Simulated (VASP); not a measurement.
# Si13O23 (a cell with a defect) in VASP: notebook, part 2 of 2

VASP 6.6.1. Earlier steps stand in the parts before.

## 3. Relaxation of the atoms, PBE

Contents of INCAR:

```
SYSTEM = Si13O23
PREC = Accurate ; ENCUT = 520
EDIFF = 1E-6 ; ISMEAR = 0
SIGMA = 0.01 ; LREAL = Auto
LASPH = .True. ; NELM = 80
ALGO = Normal ; ISIF = 2
LWAVE = .False. ; LCHARG = .False.
GGA = PE ; IBRION = 2
NSW = 65 ; EDIFFG = -0.025
NELECT = 192.0 ; LUSENCCL = .False.
```

Contents of KPOINTS:

```
Automatic mesh
0
Gamma
  2 2 2
  0.5 0.5 0.5
```

Contents of POSCAR:

```
Si13O23
1.0
    5.0184321724      0.0000000000      5.5095000252
    5.0184321724      0.0000000000     -5.5095000252
    0.0000000000      8.6921794969      0.0000000000
Si O
13 23
Direct
    0.5428855480      0.2220448421      0.2378877048
    0.0406080770      0.7205116046      0.2206689013
    0.8118050471      0.4350164374      0.7456379376
    0.2848389855      0.9850120334      0.7332573742
    0.6220073288      0.6486644226      0.2505723368
    0.1257405391      0.1278522927      0.2553928961
    0.8638543451      0.8629991996      0.7553801181
    0.4101723002      0.3911363270      0.7906069265
    0.3507667694      0.6733461273      0.5186400309
    0.8132926710      0.1337374943      0.4949587794
    0.5587316820      0.9141526640     -0.0018673402
    0.0902624562      0.4110829602      0.0004342805
    0.1053834734      0.5282089387      0.4102657673
    0.6544324328      0.1245715532      0.3686164907
    0.3950333492      0.9096163988      0.8764104139
    0.9703486274      0.3590554689      0.8472238059
    0.5426797377      0.6797259830      0.4206799874
    0.0060438378      0.1086501184      0.4134012891
    0.7500513820      0.8932683243      0.9114189733
    0.3015895574      0.4062802225      0.9523922824
    0.1309239975      0.9278888679      0.1815672279
    0.6168510197      0.4323393580      0.2138889779
    0.3379460085      0.2007083579      0.7083336233
    0.8520875700      0.6495908497      0.7140526591
    0.5095480933      0.7475365360      0.1170165938
    0.0368071407      0.2532316833      0.1264792810
    0.7734491308      0.9682938026      0.6157062877
    0.3928733228      0.5620437632      0.6803631643
    0.3332334652      0.2054762103      0.2906708023
    0.8228187550      0.7490857954      0.2401504442
    0.6223359298      0.3929894993      0.8376657039
    0.0715488711      0.9460355470      0.7760033255
    0.5723530796      0.1107724178      0.0806801009
    0.0504428468      0.6122039090      0.0516014044
    0.7984936005      0.3222930956      0.5862819676
    0.3377590216      0.8845768941      0.5775594801
```

Potentials or basis: VASP PAW PBE potentials, release 64 (Si, O).

On the command line:

```
$ cat potpaw_PBE.64/Si/POTCAR potpaw_PBE.64/O/POTCAR > POTCAR
$ mpirun -np 1 vasp_std > vasp.out
```

OUTCAR:

```text
SYSTEM = Si13O23
   PREC = Accurate
   ENCUT = 520
   EDIFF = 1E-6
   ISMEAR = 0
   LREAL = Auto
   LASPH = .True.
   NELM = 80
   ISIF = 2
   GGA = PE
   IBRION = 2
   NSW = 65
   EDIFFG = -0.025
   NELECT = 192.0

 ion  position               nearest neighbor table
   1  0.543  0.222  0.238-  14 1.62  29 1.62  33 1.62  22 1.63  11 3.11  10 3.12   6 3.13
   2  0.041  0.721  0.221-  21 1.66  30 1.67  34 1.68  13 2.27  12 3.05   6 3.06   5 3.13
   3  0.812  0.435  0.746-  35 1.62  16 1.62  24 1.62  31 1.63   8 3.01  12 3.05  10 3.13
   4  0.285  0.985  0.733-  36 1.61  15 1.62  32 1.63  23 1.63   9 3.05   8 3.12
   5  0.622  0.649  0.251-  30 1.61  17 1.62  22 1.64  25 1.65  11 3.02   9 3.10   2 3.13
   6  0.126  0.128  0.255-  21 1.63  29 1.63  18 1.64  26 1.64   2 3.06  12 3.09   1 3.13  10 3.13

   7  0.864  0.863  0.755-  32 1.62  24 1.62  27 1.63  19 1.63  10 3.08
   8  0.410  0.391  0.791-  28 1.61  20 1.63  31 1.63  23 1.63   3 3.01  12 3.02   4 3.12
   9  0.351  0.673  0.519-  17 1.66  36 1.67  28 1.68  13 2.24   4 3.05   5 3.10
[... 624 lines left out ...]

 E-fermi :   5.4226     XC(G=0):  -9.1992

 val. band max:        5.3342165663   @ k =   0.2500  -0.2500   0.2500
 cond. band min:       7.4402111714   @ k =   0.2500  -0.2500   0.2500
 fundamental gap:      2.1059946051
 Fermi energy:         5.4225636440

 k-point     1 :       0.2500    0.2500    0.2500
  band No.  band energies     occupation
      1     -18.4083      2.00000
      2     -18.1792      2.00000
      3     -18.0409      2.00000
      4     -17.8448      2.00000
      5     -17.7158      2.00000
      6     -17.5145      2.00000
[... 433 lines left out ...]
    107       9.8327      0.00000
    108      10.0113      0.00000
 [bands above 108 left out]

------------------------ aborting loop because EDIFF is reached ----------------------------------------

  FORCE on cell =-STRESS in cart. coord.  units (eV):
  Direction    XX          YY          ZZ          XY          YZ          ZX
  --------------------------------------------------------------------------------------
  -------------------------------------------------------------------------------------
  Total       21.3611537     24.6937159     22.3380601      3.1618552      1.6349033      3.5731777
  in kB       71.2026829     82.3110420     74.4589842     10.5393451      5.4495885     11.9103977
  external PRESSURE =      75.9909030 kB  Pullay stress =       0.0000000 kB
[... 51 lines left out ...]
  FREE ENERGIE OF THE ION-ELECTRON SYSTEM (eV)
  ---------------------------------------------------
  free  energy   TOTEN  =      -267.0360937056 eV

  energy  without entropy=     -267.0360937056  energy(sigma->0) =     -267.03609371

 reached required accuracy - stopping structural energy minimisation
```

It took 36 min on 1 × NVIDIA H100 80GB with 1 thread of AMD EPYC 7R13 (Zen 3), shared host; peak memory 1.5 GiB.

What came out:

| Quantity | Value |
| --- | --- |
| Free energy | -267.0361 eV |
| Energy gained by relaxing | 9.4 meV/atom |
| Ionic steps | 40 |
| Largest force after relaxing | 0.024 eV/Å |

Forces in eV/Å, atoms in the order of the input:
```
Si  -0.003  0.008  0.005
Si  -0.001  0.002  0.017
Si   0.003  0.006 -0.001
Si  -0.009  0.002 -0.012
Si   0.001 -0.011 -0.002
Si   0.019  0.002  0.007
Si  -0.006  0.001  0.000
Si   0.003 -0.014  0.011
Si   0.005  0.007 -0.023
Si  -0.006  0.006  0.010
Si  -0.004 -0.003 -0.003
Si  -0.008 -0.006 -0.003
Si  -0.006 -0.003 -0.004
O   -0.006 -0.003  0.003
O    0.004 -0.005  0.004
O    0.001  0.018 -0.008
O    0.001  0.004  0.009
O    0.009  0.004  0.006
O    0.005 -0.001 -0.004
O   -0.005  0.009 -0.001
O   -0.002 -0.008  0.011
O    0.007  0.003  0.005
O   -0.012 -0.006 -0.001
O   -0.012  0.011  0.002
O    0.002 -0.012 -0.004
O    0.000  0.004  0.008
O   -0.005 -0.001  0.001
O   -0.001 -0.004 -0.009
O    0.019 -0.005 -0.010
O   -0.006 -0.002 -0.013
O    0.004 -0.011  0.000
O   -0.009 -0.011 -0.010
O   -0.001 -0.002  0.002
O    0.010  0.017 -0.001
O   -0.002  0.008  0.006
O    0.009 -0.004  0.002
```

Step by step:
```tsv
step	energy change (eV)	largest force (eV/Å)	pressure (GPa)
1	0.0000	2.4651	7.86
2	0.3057	3.2917	7.80
3	-0.2142	0.8423	7.62
4	-0.2086	1.1758	7.04
5	-0.2674	0.3928	7.31
6	-0.2974	0.2577	7.20
7	-0.2975	0.2698	7.19
8	-0.3065	0.3833	7.21
9	-0.3084	0.2210	7.21
10	-0.3158	0.2416	7.22
11	-0.3161	0.1953	7.22
12	-0.3206	0.1854	7.28
13	-0.3206	0.1924	7.29
14	-0.3249	0.1257	7.37
15	-0.3251	0.1500	7.39
16	-0.3282	0.0829	7.42
17	-0.3282	0.0871	7.42
18	-0.3297	0.0965	7.44
19	-0.3297	0.0886	7.44
20	-0.3311	0.0600	7.45
21	-0.3312	0.0747	7.46
22	-0.3324	0.0731	7.48
23	-0.3325	0.0914	7.49
24	-0.3335	0.0480	7.51
25	-0.3336	0.0605	7.52
26	-0.3343	0.0486	7.53
27	-0.3343	0.0634	7.54
28	-0.3349	0.0492	7.56
29	-0.3349	0.0547	7.56
30	-0.3355	0.0325	7.58
31	-0.3355	0.0409	7.59
32	-0.3360	0.0322	7.60
33	-0.3360	0.0419	7.60
34	-0.3364	0.0293	7.61
35	-0.3364	0.0340	7.61
36	-0.3367	0.0337	7.61
37	-0.3367	0.0349	7.61
38	-0.3370	0.0261	7.61
39	-0.3371	0.0405	7.60
40	-0.3373	0.0240	7.60
```

Final structure:
```
Si O
1.0
     5.01843    0.00000    5.50950
     5.01843    0.00000   -5.50950
     0.00000    8.69218    0.00000
Si O
13 23
Cartesian
  3.8532 2.0661 1.7679
  3.8020 1.9884 -3.7175
  6.2405 6.5004 2.0743
  6.3706 6.3502 -3.8375
  6.3887 2.1822 -0.1708
  1.2817 2.2328 -0.0070
  8.6648 6.5605 0.0093
  4.0210 6.8571 0.0946
  5.0922 4.4492 -1.7881
  4.7682 4.3044 3.7506
  7.4124 8.6726 -1.9636
  2.5275 0.0286 -1.7852
  3.1640 3.5865 -2.3315
  3.9541 3.1789 2.9388
  6.5665 7.6190 -2.8449
  6.6700 7.3762 3.3649
  6.1991 3.6593 -0.7851
  0.5885 3.6156 -0.5539
  8.2958 7.9100 -0.8245
  3.5713 8.2590 -0.6112
  5.2973 1.6196 -4.3878
  5.2591 1.8629 0.9866
  2.6841 6.1651 0.7409
  7.4733 6.2718 1.0575
  6.3166 0.9971 -1.3234
  1.4309 1.0550 -1.1426
  8.7495 5.3427 -1.0607
  4.8192 5.8735 -0.8850
  2.6712 2.5363 0.7818
  7.8872 2.0212 0.3871
  5.0559 7.3020 1.2822
  5.0905 6.7302 -4.7820
  3.4554 0.6936 2.5416
  3.2981 0.4472 -3.1376
  5.5716 5.1278 2.6059
  6.1718 5.0159 -2.9726
```

Caveat: the cell carries a net charge on a neutralising background, which shifts energy and pressure; the cell is charged against a uniform background, so pressure and absolute levels hang on convention.
